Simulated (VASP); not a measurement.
# RbBr (I4/mmm) in VASP: further runs

RbBr is run at these levels: PBE, r2SCAN, HSE06; tasks: single point.

All numbers are computed with VASP 6.6.1; they aren't measurements. Logs are shortened: lines on timing, memory, paths and dates and some standing lists are left out, and cuts for length are marked.

### Step 1. The cell of the first run

The structure is tetragonal, space group I4/mmm (No. 139). Conventional cell: a = 5.005 Å, b = 5.005 Å, c = 6.886 Å, α = 90.00°, β = 90.00°, γ = 90.00°. Rb (site symmetry 4/mmm) has 6 Br at 3.44 to 3.54 Å within 4.5 Å. Br (site symmetry 4/mmm) has 6 Rb at 3.44 to 3.54 Å within 4.5 Å.

### Step 2. Single point, PBE (epitaxial xy strain +2.3%)

Contents of INCAR:

```
SYSTEM = RbBr
PREC = Accurate ; ENCUT = 520
EDIFF = 1E-7 ; ISMEAR = -1
SIGMA = 0.02 ; LREAL = .FALSE.
LASPH = .TRUE. ; NELM = 80
ALGO = Normal ; ISIF = 2
LWAVE = .FALSE. ; LCHARG = .FALSE.
GGA = PE ; NBANDS = 15
```

Contents of KPOINTS:

```
regular mesh
0
G
  6 6 6
  0 0 0
```

Contents of POSCAR:

```
RbBr
1.0
    0.0000000000      3.5393868599      3.4428708604
    3.5393868599      0.0000000000      3.4428708604
    3.5393868599      3.5393868599      0.0000000000
Rb Br
1 1
Direct
    0.0000000000      0.0000000000      0.0000000000
    0.5000000000      0.5000000000      0.5000000000
```

Potentials or basis: VASP PAW PBE potentials, release 64 (Rb_sv, Br).

On the command line:

```sh
> cat potpaw_PBE.64/Rb_sv/POTCAR potpaw_PBE.64/Br/POTCAR > POTCAR
> mpirun -np 1 vasp_std > vasp.out
```

OUTCAR:

```text
SYSTEM = RbBr
   PREC = Accurate
   ENCUT = 520
   EDIFF = 1E-7
   ISMEAR = -1
   LREAL = .FALSE.
   LASPH = .TRUE.
   NELM = 80
   ISIF = 2
   GGA = PE

 ion  position               nearest neighbor table
   1  0.000  0.000  0.000-   2 3.44   2 3.44   2 3.54   2 3.54   2 3.54   2 3.54
   2  0.500  0.500  0.500-   1 3.44   1 3.44   1 3.54   1 3.54   1 3.54   1 3.54

  LATTYP: Found a body centered tetragonal cell.
 ALAT       =     5.0054488998
 C/A-ratio  =     1.3756491893

  Lattice vectors:

 A1 = (   0.0000000000,  -3.5393868599,  -3.4428708604)
 A2 = (   0.0000000000,   3.5393868599,  -3.4428708604)
 A3 = (   3.5393868599,   0.0000000000,   3.4428708604)

Analysis of symmetry for initial positions (statically):
=====================================================================
 Subroutine PRICEL returns:
 Original cell was already a primitive cell.

 Routine SETGRP: Setting up the symmetry group for a
 body centered tetragonal supercell.

 Subroutine GETGRP returns: Found 16 space group operations
 (whereof 16 operations were pure point group operations)
 out of a pool of 16 trial point group operations.

The static configuration has the point symmetry D_4h.

Analysis of symmetry for dynamics (positions and initial velocities):
=====================================================================
 Subroutine PRICEL returns:
 Original cell was already a primitive cell.

 Routine SETGRP: Setting up the symmetry group for a
 body centered tetragonal supercell.

 Subroutine GETGRP returns: Found 16 space group operations
 (whereof 16 operations were pure point group operations)
 out of a pool of 16 trial point group operations.

The dynamic configuration has the point symmetry D_4h.

 Subroutine INISYM returns: Found 16 space group operations
 (whereof 16 operations are pure point group operations),
 and found     1 'primitive' translations

----------------------------------------------------------------------------------------

                                     Primitive cell

  volume of cell :      86.2595

  direct lattice vectors                    reciprocal lattice vectors
     0.000000000  3.539386860  3.442870860    -0.141267406  0.141267406  0.145227637
     3.539386860  0.000000000  3.442870860     0.141267406 -0.141267406  0.145227637
     3.539386860  3.539386860  0.000000000     0.141267406  0.141267406 -0.145227637

  length of vectors
     4.937673451  4.937673451  5.005448900     0.246989932  0.246989932  0.246989932

  position of ions in fractional coordinates (direct lattice)
     0.000000000  0.000000000  0.000000000
     0.500000000  0.500000000  0.500000000

  ion indices of the primitive-cell ions
   primitive index   ion index
                 1           1
                 2           2

----------------------------------------------------------------------------------------

 KPOINTS: regular mesh

Automatic generation of k-mesh.
 Grid dimensions read from file:
 generate k-points for:    6    6    6

 Generating k-lattice:

  Cartesian coordinates                     Fractional coordinates (reciprocal lattice)
    -0.023544568  0.023544568  0.024204606     0.166666667  0.000000000  0.000000000
     0.023544568 -0.023544568  0.024204606     0.000000000  0.166666667  0.000000000
     0.023544568  0.023544568 -0.024204606     0.000000000  0.000000000  0.166666667

  Length of vectors
     0.041164989  0.041164989  0.041164989

  Shift w.r.t. Gamma in fractional coordinates (k-lattice)
     0.000000000  0.000000000  0.000000000

 Subroutine IBZKPT returns following result:
 ===========================================

 Found     30 irreducible k-points:

 Following reciprocal coordinates:
            Coordinates               Weight
  0.000000  0.000000  0.000000      1.000000
  0.166667 -0.000000  0.000000      8.000000
  0.333333  0.000000  0.000000      8.000000
  0.500000  0.000000  0.000000      4.000000
  0.166667  0.166667  0.000000      2.000000
  0.333333  0.166667  0.000000      8.000000
[... 16 lines left out ...]
  0.333333  0.000000  0.333333      4.000000
  0.500000  0.000000  0.333333     16.000000
 [... further k-points ...]
   k-points           NKPTS =     30   k-points in BZ     NKDIM =     30   number of bands    NBANDS=     15
   number of dos      NEDOS =    301   number of ions     NIONS =      2
   total plane-waves  NPLWV =  64000
   dimension x,y,z NGX =    40 NGY =   40 NGZ =   40
   dimension x,y,z NGXF=    80 NGYF=   80 NGZF=   80
   ions per type =               1   1
   NGX,Y,Z   is equivalent  to a cutoff of  13.47, 13.47, 13.29 a.u.
   NGXF,Y,Z  is equivalent  to a cutoff of  26.94, 26.94, 26.57 a.u.
 SYSTEM =  RbBr
   PREC   = accura    normal or accurate (medium, high low for compatibility)
   ISTART =      0    job   : 0-new  1-cont  2-samecut
   ICHARG =      2    charge: 1-file 2-atom 10-const
   ISPIN  =      1    spin polarized calculation?
   LNONCOLLINEAR =      F non collinear calculations
   LSORBIT =      F    spin-orbit coupling
   LASPH  =      T    aspherical Exc in radial PAW
   ENCUT  =  520.0 eV  38.22 Ry    6.18 a.u.   9.18  9.18  9.31*2*pi/ulx,y,z
   NELM   =     80;   NELMIN=  2; NELMDL= -5     # of ELM steps
   EDIFF  = 0.1E-06   stopping-criterion for ELM
   LREAL  =      F    real-space projection
   EDIFFG = 0.1E-05   stopping-criterion for IOM
   NSW    =      0    number of steps for IOM
   IBRION =     -1    ionic relax: 0-MD 1-quasi-New 2-CG
   NFREE  =      0    steps in history (QN), initial steepest desc. (CG)
   ISIF   =      2    stress and relaxation
   ISYM   =      2    0-nonsym 1-usesym 2-fastsym
   POTIM  = 0.5000    time-step for ionic-motion
   TEBEG  =    0.0;   TEEND  =   0.0 temperature during run
   PSTRESS=    0.0 pullay stress
   NELECT =      16.0000    total number of electrons
   NUPDOWN=      -1.0000    fix difference up-down
   EMIN   =  10.00;   EMAX   =-10.00  energy-range for DOS
   EFERMI =   0.00;   METHOD = LEGACY
   ISMEAR =    -1;   SIGMA  =   0.02  broadening in eV -4-tet -1-fermi 0-gaus
   EFERMI_NEDOS =   21; number of points for ismear=-14 and -15
   IALGO  =     38    algorithm
   IMIX   =      4    mixing-type and parameters
     AMIX     =   0.40;   BMIX     =  1.00
     AMIX_MAG =   1.60;   BMIX_MAG =  1.00
  volume/ion in A,a.u.               =      43.13       291.05
  Fermi-wavevector in a.u.,A,eV,Ry     =   0.933640  1.764323 11.859964  0.871683
  Thomas-Fermi vector in A             =   2.060362
   LORBIT       =      0    0 simple, 1 ext, 2 COOP (PROOUT), +10 PAW based schemes
   GGA     = PE    functional components
   LHFCALC =     F    Hartree Fock is set to
   AEXX    =    0.0000 exact exchange contribution
   IVDW    =     0    specifies the selected vdW correction
   LEPSILON=     F    determine dielectric tensor
   LRPA    =     F    only Hartree local field effects (RPA)
 non-spin polarized calculation
  energy-cutoff  :      520.00
  volume of cell :       86.26
 maximum number of plane-waves:      2361
 NGX is ok and might be reduce to    40

 number of electron      15.9999999 magnetization

 Free energy of the ion-electron system (eV)
  ---------------------------------------------------
  ext. energy  EPLUGINS =         0.00000000
  ---------------------------------------------------
  free energy    TOTEN  =        -6.11221969 eV

  energy without entropy =       -6.11221969  energy(sigma->0) =       -6.11221969

 E-fermi :  -1.5223     XC(G=0):  -6.9629

 val. band max:       -1.9851296674   @ k =   0.0000   0.0000   0.0000
 cond. band min:       2.1913658265   @ k =   0.0000   0.0000   0.0000
 fundamental gap:      4.1764954940
 Fermi energy:        -1.5222685834

 k-point     1 :       0.0000    0.0000    0.0000
  band No.  band energies     occupation
      1     -26.5634      2.00000
      2     -14.1179      2.00000
      3     -10.6356      2.00000
      4     -10.6351      2.00000
      5     -10.6351      2.00000
      6      -2.0075      2.00000
      7      -2.0075      2.00000
      8      -1.9851      2.00000
      9       2.1914      0.00000
     10       5.2025      0.00000
     11       5.2025      0.00000
     12       5.3573      0.00000
     13       6.0251      0.00000
     14       6.1672      0.00000
     15       8.8276      0.00000

 k-point     2 :       0.1667   -0.0000    0.0000
  band No.  band energies     occupation
      1     -26.5618      2.00000
      2     -14.1254      2.00000
      3     -10.6380      2.00000
      4     -10.6366      2.00000
      5     -10.6262      2.00000
      6      -2.2682      2.00000
      7      -2.0841      2.00000
      8      -2.0749      2.00000
      9       2.7851      0.00000
     10       5.1077      0.00000
     11       5.5148      0.00000
     12       5.6096      0.00000
     13       6.3803      0.00000
     14       6.5405      0.00000
     15       9.7604      0.00000

 k-point     3 :       0.3333    0.0000    0.0000
  band No.  band energies     occupation
      1     -26.5586      2.00000
      2     -14.1402      2.00000
      3     -10.6437      2.00000
      4     -10.6393      2.00000
      5     -10.6079      2.00000
      6      -2.6975      2.00000
      7      -2.2296      2.00000
      8      -2.2286      2.00000
      9       4.0016      0.00000
     10       5.1763      0.00000
     11       6.3780      0.00000
     12       6.4419      0.00000
     13       7.2710      0.00000
     14       7.4758      0.00000
     15       9.1543      0.00000

 k-point     4 :       0.5000    0.0000    0.0000
  band No.  band energies     occupation
      1     -26.5570      2.00000
      2     -14.1475      2.00000
      3     -10.6466      2.00000
      4     -10.6407      2.00000
      5     -10.5988      2.00000
      6      -2.8789      2.00000
      7      -2.3027      2.00000
      8      -2.2970      2.00000
      9       4.6327      0.00000
     10       5.4662      0.00000
     11       7.2594      0.00000
     12       7.2953      0.00000
     13       7.8413      0.00000
     14       8.0416      0.00000
     15       8.3895      0.00000
[... 307 lines left out ...]
 k-point    22 :      -0.3333    0.5000    0.1667
  band No.  band energies     occupation
      1     -26.5547      2.00000
      2     -14.0852      2.00000
      3     -10.7552      2.00000
      4     -10.7139      2.00000
      5     -10.6482      2.00000
      6      -2.3688      2.00000
      7      -2.3575      2.00000
      8      -2.2660      2.00000
      9       4.2684      0.00000
     10       5.5857      0.00000
     11       5.8163      0.00000
     12       6.7097      0.00000
     13       7.7579      0.00000
     14       8.5690      0.00000
     15       9.0066      0.00000

 k-point    23 :       0.3333    0.0000    0.3333
  band No.  band energies     occupation
      1     -26.5574      2.00000
      2     -14.0988      2.00000
      3     -10.6934      2.00000
      4     -10.6786      2.00000
      5     -10.6704      2.00000
      6      -2.5536      2.00000
      7      -2.1246      2.00000
      8      -2.1103      2.00000
      9       3.9495      0.00000
     10       4.0994      0.00000
     11       6.7750      0.00000
     12       7.2640      0.00000
     13       7.4391      0.00000
     14       7.5149      0.00000
     15       8.2863      0.00000

 k-point    24 :       0.5000    0.0000    0.3333
  band No.  band energies     occupation
      1     -26.5558      2.00000
      2     -14.0924      2.00000
      3     -10.7384      2.00000
      4     -10.6757      2.00000
      5     -10.6685      2.00000
      6      -2.5002      2.00000
      7      -2.2701      2.00000
      8      -2.1841      2.00000
      9       4.0631      0.00000
     10       4.9990      0.00000
     11       6.5706      0.00000
     12       7.1419      0.00000
     13       7.2851      0.00000
     14       8.1410      0.00000
     15       8.5761      0.00000

 [... further k-points ...]

------------------------ aborting loop because EDIFF is reached ----------------------------------------

  FORCE on cell =-STRESS in cart. coord.  units (eV):
  Direction    XX          YY          ZZ          XY          YZ          ZX
  --------------------------------------------------------------------------------------
  -------------------------------------------------------------------------------------
  Total       -0.0844839     -0.0844839      0.2828045      0.0000000      0.0000000      0.0000000
  in kB       -1.5691979     -1.5691979      5.2527910      0.0000000      0.0000000      0.0000000
  external PRESSURE =       0.7047984 kB  Pullay stress =       0.0000000 kB

 VOLUME and BASIS-vectors are now :
 -----------------------------------------------------------------------------
  energy-cutoff  :      520.00
  volume of cell :       86.26
      direct lattice vectors                 reciprocal lattice vectors
     0.000000000  3.539386860  3.442870860    -0.141267406  0.141267406  0.145227637
     3.539386860  0.000000000  3.442870860     0.141267406 -0.141267406  0.145227637
     3.539386860  3.539386860  0.000000000     0.141267406  0.141267406 -0.145227637

 POSITION                                       TOTAL-FORCE (eV/Angst)
 -----------------------------------------------------------------------------------
      0.00000      0.00000      0.00000         0.000000      0.000000      0.000000
      3.53939      3.53939      3.44287         0.000000      0.000000      0.000000
 -----------------------------------------------------------------------------------
    total drift:                                0.000000     -0.000000      0.000000

  FREE ENERGIE OF THE ION-ELECTRON SYSTEM (eV)
  ---------------------------------------------------
  free  energy   TOTEN  =        -6.1122196913 eV

  energy  without entropy=       -6.1122196913  energy(sigma->0) =       -6.11221969
```

Wall time 29 s (1 thread of Intel Xeon Platinum 8559C (Emerald Rapids), shared host); peak memory 0.25 GiB.

What came out:

```
Free energy            : -6.1122 eV
Pressure               : 0.1 GPa
Band gap on the k mesh : 4.18 eV
```

Levels at points of the mesh, in eV from the valence-band top:
| k point | band 4 | band 5 | band 6 | band 7 | band 8 | band 9 | band 10 | band 11 | band 12 | band 13 |
| --- | --- | --- | --- | --- | --- | --- | --- | --- | --- | --- |
| (0.00, 0.00, 0.00) | -8.65 | -8.65 | -0.02 | -0.02 | 0.00 | 4.18 | 7.19 | 7.19 | 7.34 | 8.01 |
| (0.50, 0.00, 0.00) | -8.66 | -8.61 | -0.89 | -0.32 | -0.31 | 6.62 | 7.45 | 9.24 | 9.28 | 9.83 |
| (0.50, 0.50, 0.00) | -8.71 | -8.71 | -0.44 | -0.19 | -0.19 | 5.63 | 6.89 | 8.91 | 9.09 | 9.16 |
| (0.50, 0.00, 0.50) | -8.71 | -8.70 | -0.48 | -0.17 | -0.15 | 5.67 | 6.84 | 8.79 | 9.04 | 9.14 |

Caveat: the cell differs from its parent crystal (epitaxial xy strain +2.3%).

### Step 3. Single point, PBE (uniaxial x strain +5.4%)

Contents of INCAR:

```
SYSTEM = RbBr
PREC = Accurate ; ENCUT = 520
EDIFF = 1E-6 ; ISMEAR = -1
SIGMA = 0.02 ; LREAL = .False.
LASPH = .True. ; NELM = 80
ALGO = Normal ; ISIF = 2
LWAVE = .False. ; LCHARG = .False.
GGA = PE ; NBANDS = 15
```

Contents of KPOINTS:

```
regular mesh
0
Gamma
  6 6 6
  0 0 0
```

Contents of POSCAR:

```
RbBr
1.0
    0.0000000000      3.4608261073      3.4608261073
    3.6487489649      0.0000000000      3.4608261073
    3.6487489649      3.4608261073      0.0000000000
Rb Br
1 1
Direct
    0.0000000000      0.0000000000      0.0000000000
    0.5000000000      0.5000000000      0.5000000000
```

Potentials or basis: VASP PAW PBE potentials, release 64 (Rb_sv, Br).

On the command line:

```sh
> cat potpaw_PBE.64/Rb_sv/POTCAR potpaw_PBE.64/Br/POTCAR > POTCAR
> mpirun -np 1 vasp_std > vasp.out
```

It took 27 s on 1 thread of Intel Xeon Platinum 8559C (Emerald Rapids), shared host; peak memory 0.24 GiB.

It converged, with:

| Property | Result |
| --- | --- |
| Free energy | -6.1051 eV |
| Pressure | 0.0 GPa |
| Band gap on the k mesh | 4.15 eV |

Stress tensor (GPa, compression positive):
```
-0.70  0.00  0.00
 0.00  0.32  0.00
 0.00  0.00  0.32
```

Levels at points of the mesh, in eV from the valence-band top:
| k point | band 5 | band 6 | band 7 | band 8 | band 9 | band 10 | band 11 | band 12 |
| --- | --- | --- | --- | --- | --- | --- | --- | --- |
| (0.00, 0.00, 0.00) | -8.67 | -0.03 | 0.00 | 0.00 | 4.15 | 7.05 | 7.34 | 7.34 |
| (0.50, 0.00, 0.00) | -8.63 | -0.87 | -0.31 | -0.30 | 6.58 | 7.40 | 9.20 | 9.26 |
| (0.50, 0.50, 0.00) | -8.72 | -0.43 | -0.18 | -0.17 | 5.65 | 6.84 | 8.84 | 9.07 |
| (0.00, 0.50, 0.50) | -8.71 | -0.50 | -0.13 | -0.13 | 5.70 | 6.77 | 8.61 | 8.97 |

Caveat: the cell differs from its parent crystal (uniaxial x strain +5.4%).

### Step 4. Single point, r2SCAN (epitaxial xy strain +2.3%)

Contents of POSCAR:

```
RbBr
1.0
    0.0000000000      3.5393868599      3.4428708604
    3.5393868599      0.0000000000      3.4428708604
    3.5393868599      3.5393868599      0.0000000000
Rb Br
1 1
Direct
    0.0000000000      0.0000000000      0.0000000000
    0.5000000000      0.5000000000      0.5000000000
```

Contents of INCAR.step1:

```
SYSTEM = RbBr
PREC = Accurate
ENCUT = 520
ISMEAR = 0
SIGMA = 0.01
LREAL = .False.
LASPH = .True.
NELM = 100
NBANDS = 15
GGA = PE
ALGO = Normal
EDIFF = 1E-4
LWAVE = .True.
LCHARG = .False.
```

Contents of INCAR.step2:

```
SYSTEM = RbBr
PREC = Accurate
ENCUT = 520
EDIFF = 1E-6
ISMEAR = 0
SIGMA = 0.01
LREAL = .False.
LASPH = .True.
NELM = 100
ALGO = Normal
ISIF = 2
LWAVE = .False.
LCHARG = .False.
METAGGA = R2SCAN
LMIXTAU = .True.
NBANDS = 15
ISTART = 1
```

KPOINTS is that of step 3.

On the command line:

```sh
> cat potpaw_PBE.64/Rb_sv/POTCAR potpaw_PBE.64/Br/POTCAR > POTCAR
> cp INCAR.step1 INCAR
> mpirun -np 1 vasp_std > vasp.out
> cp INCAR.step2 INCAR
> mpirun -np 1 vasp_std > vasp.out
```

Run time: 2 min. Hardware: 1 thread of Intel Xeon Platinum 8559C (Emerald Rapids), shared host; peak memory 0.26 GiB.

Results (log left out):

```
Free energy            : -31.1475 eV
Pressure               : -0.4 GPa
Band gap on the k mesh : 4.78 eV
```

Stress tensor (GPa, compression positive):
```
-0.68  0.00  0.00
 0.00 -0.68  0.00
 0.00  0.00  0.05
```

Levels at points of the mesh, in eV from the valence-band top:
| k point | band 5 | band 6 | band 7 | band 8 | band 9 | band 10 | band 11 | band 12 |
| --- | --- | --- | --- | --- | --- | --- | --- | --- |
| (0.00, 0.00, 0.00) | -8.85 | -0.03 | -0.03 | 0.00 | 4.78 | 7.79 | 7.79 | 7.95 |
| (0.50, 0.00, 0.00) | -8.81 | -0.88 | -0.31 | -0.31 | 7.10 | 8.01 | 9.98 | 10.02 |
| (0.50, 0.50, 0.00) | -8.91 | -0.44 | -0.19 | -0.19 | 6.08 | 7.69 | 9.41 | 9.94 |
| (0.50, 0.00, 0.50) | -8.90 | -0.49 | -0.17 | -0.15 | 6.13 | 7.65 | 9.30 | 9.89 |

Caveat: the cell differs from its parent crystal (epitaxial xy strain +2.3%); the PAW data sets were made with another functional, which shifts forces and pressure a little.

(Continued in part 2 of 2.)
